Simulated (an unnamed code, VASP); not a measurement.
# Two plane-wave programs on AlGaN2

Contents of INCAR:

```
PREC     = Accurate       # precision mode
ENCUT    = 520            # plane-wave cutoff, eV
EDIFF    = 1E-6           # SCF threshold, eV
ISMEAR   = 0              # smearing method
SIGMA    = 0.1            # smearing width, eV
LREAL    = False          # projectors in reciprocal space
LASPH    = True           # aspherical terms in the spheres
NELM     = 200            # most SCF steps
ALGO     = Normal         # electronic algorithm
ISIF     = 2              # what is computed and relaxed
LWAVE    = False          # write WAVECAR
LCHARG   = False          # write CHGCAR
ISPIN    = 2              # spin polarisation
MAGMOM   = 0 0 0 0 1 1 1 1 # initial moments
LORBIT   = 11             # projections on sites
LDIPOL   = True         
IDIPOL   = 3            
DIPOL    = 0.5 0.5 0.500
GGA      = PE             # functional
IVDW     = 12             # dispersion correction
NBANDS   = 40             # bands
GGA_COMPAT= False        
NELMDL   = -8
```

KPOINTS

```
regular mesh
0
Gamma
  6 6 1
```

The input POSCAR:

```
AlGaN2
1.0
    3.5608141300      0.0000000000      0.0000000000
    0.0000000000      3.5608141300      0.0000000000
    0.0000000000      0.0000000000     27.0000000000
Al Ga N
2 2 4
Direct
    0.0000000000      0.5000000000      0.3347607500
    0.5000000000      0.0000000000      0.3797886900
    0.5000000000      0.5000000000      0.6196222400
    0.0000000000      0.0000000000      0.6648847100
    0.0000000000      0.5000000000      0.2666879100
    0.5000000000      0.0000000000      0.4478615300
    0.5000000000      0.5000000000      0.5511948600
    0.0000000000      0.0000000000      0.7333120900
```

Input for the unnamed code:

```yaml
crystal:
  lattice:
    - [3.56081413, 0.0, 0.0]
    - [0.0, 3.56081413, 0.0]
    - [0.0, 0.0, 27.0]
  atoms:
    - { symbol: Al, position: [0.0, 0.5, 0.33476075] }
    - { symbol: Al, position: [0.5, 0.0, 0.37978869] }
    - { symbol: Ga, position: [0.5, 0.5, 0.61962224] }
    - { symbol: Ga, position: [0.0, 0.0, 0.66488471] }
    - { symbol: "N", position: [0.0, 0.5, 0.26668791], spin: 1.0 }
    - { symbol: "N", position: [0.5, 0.0, 0.44786153], spin: 1.0 }
    - { symbol: "N", position: [0.5, 0.5, 0.55119486], spin: 1.0 }
    - { symbol: "N", position: [0.0, 0.0, 0.73331209], spin: 1.0 }
  periodic: [true, true, false]
basis:
  ecutwfc: 420
kpoints:
  mp_grid: { grid: [6, 6, 1] }
hamiltonian:
  xc: pbe
  dispersion: d3bj
scf:
  occupations: { method: gaussian, width: 0.1 }
  lower_state_search: "off"
output:
  forces: true
  stress: true
  eigenvalues: true
  populations: true
magnetization:
  spin_polarized: true
```

Alike in both runs: task single point; functional PBE; dispersion D3(BJ); k mesh 6 × 6 × 1; occupations gaussian, width 0.1 eV; collinear spin.

|  | VASP | unnamed code |
| --- | --- | --- |
| version | VASP 6.6.1 | unnamed code |
| potentials or method | VASP PAW PBE potentials, release 64 (Al, Ga_d, N) | scalar-relativistic, plane waves, PAW |
| plane-wave cutoff (eV) | 520 | 420 |
| valence electrons in the cell | 52 | 52 |

The unnamed code gave:

```
gap on the k mesh at the Fermi level (eV)                     : none
rms of the force components (eV/Å)                            : 0.291
net moment per atom (μB)                                      : 0.93
size of the moment on the site where the two differ most (μB) : 1.25
```

Task: Estimate VASP's values.

Result: gap on the k mesh at the Fermi level (eV): none; rms of the force components (eV/Å): 0.300; net moment per atom (μB): 0.93; size of the moment on the site where the two differ most (μB): 1.21.

Site moments also hang on the region over which each program counts them. Atom by atom the forces differ by 0.011 eV/Å (rms over components). A gap of «none» marks a metal or a gap that the smearing closes. The unnamed code's warnings: slab cell height set.

Run times:

|  | unnamed code | VASP |
| --- | --- | --- |
| wall time | 55 s | not given |
| run on | 1 thread | 1 core |
| processor | Intel Xeon 6975P-C (Granite Rapids) | Intel Xeon 8259CL |
| launch command | `dft run input.yaml --threads 1 --pin off --max-ram 2560MiB --backend cpu --events-out ev --progress --plain --runs-dir out` | `mpirun -np 1 vasp_std > vasp.out` |

Each time is that of a single run on a host shared with other jobs, which can slow it. A time includes anything else that the run computed. The unnamed code was a development build.
